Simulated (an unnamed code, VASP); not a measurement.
One calculation of Ni, two programs

INCAR

```
SYSTEM = Ni
  PREC = Accurate
  ENCUT = 520
  EDIFF = 1E-6
  ISMEAR = 0
  SIGMA = 0.1
  LREAL = .False.
  LASPH = .True.
  NELM = 150
  ALGO = Normal
  ISIF = 2
  LWAVE = .False.
  LCHARG = .False.
  ISPIN = 2
  MAGMOM = 0.65 0.65 0.65
  LORBIT = 11
  LMAXMIX = 4
  NBANDS = 26
  KPAR = 4
```

File KPOINTS:

```
regular mesh
0
Gamma
  9 6 26
  0 0 0
```

The input POSCAR:

```
Ni
1.0
    3.9621890774     -0.0000000028      0.0005896626
   -0.0000000039      5.6033815918      0.0000525722
   -1.9809016756      0.0000121601      1.2914830907
Ni
3
Direct
    0.0000000000      0.0000000000      0.0000000000
    0.3333333333      0.6666666667      0.0000000000
    0.6666666667      0.3333333333      0.0000000000
```

Input for the unnamed code:

```yaml
crystal:
  lattice:
    - [3.9621890774, -2.8e-09, 0.0005896626]
    - [-3.9e-09, 5.6033815918, 5.25722e-05]
    - [-1.9809016756, 1.21601e-05, 1.2914830907]
  atoms:
    - { symbol: Ni, position: [0.0, 0.0, 0.0], spin: 0.65 }
    - { symbol: Ni, position: [0.3333333333, 0.6666666667, 0.0], spin: 0.65 }
    - { symbol: Ni, position: [0.6666666667, 0.3333333333, 0.0], spin: 0.65 }
basis:
  ecutwfc: 420
kpoints:
  mp_grid: { grid: [9, 6, 26] }
hamiltonian:
  xc: lda
scf:
  occupations: { method: gaussian, width: 0.1 }
output:
  forces: true
  stress: true
  eigenvalues: true
  populations: true
magnetization:
  spin_polarized: true
```

Change from the starting cell: band edges of the strained film's bulk.

Alike in both runs: task single point; functional LDA; k mesh 9 × 6 × 26; occupations gaussian, width 0.1 eV; collinear spin.

|  | VASP | unnamed code |
| --- | --- | --- |
| version | VASP 6.6.1 | unnamed code |
| potentials or method | VASP PAW LDA potentials, release 64 (Ni) | scalar-relativistic, plane waves, PAW |
| plane-wave cutoff (eV) | 520 | 420 |
| valence electrons in the cell | 30 | 54 |

The unnamed code gave:

* gap on the k mesh at the Fermi level (eV): none
* pressure (GPa): 16.8
* traceless stress, the component that is largest in VASP (GPa): -16.82
* net moment per atom (μB): 0.57
* size of the moment on the site where the two differ most (μB): 0.59

Question: Estimate VASP's values.

Answer: gap on the k mesh at the Fermi level (eV): none; pressure (GPa): 16.3; traceless stress, the component that is largest in VASP (GPa): -16.50; net moment per atom (μB): 0.55; size of the moment on the site where the two differ most (μB): 0.55.

LDA's correlation is that of Perdew and Zunger in VASP and of Perdew and Wang (1992) in the unnamed code. Site moments also hang on the region over which each program counts them. A gap of «none» marks a metal or a gap that the smearing closes. VASP's potentials hold 30 valence electrons a cell and the unnamed code's 54, so a difference there can come from the potentials and not from the codes.

Cost of the runs:

- unnamed code: 31 s of wall time on 4 threads of an Intel Xeon Platinum 8375C (Ice Lake), started by `dft run input.yaml --threads 4 --pin off --max-ram 8192MiB --backend cpu --events-out ev --progress --plain --runs-dir out`.

Each run was timed once on a host shared with other jobs, which can slow it. A time includes anything else that the run computed. The unnamed code was a development build.
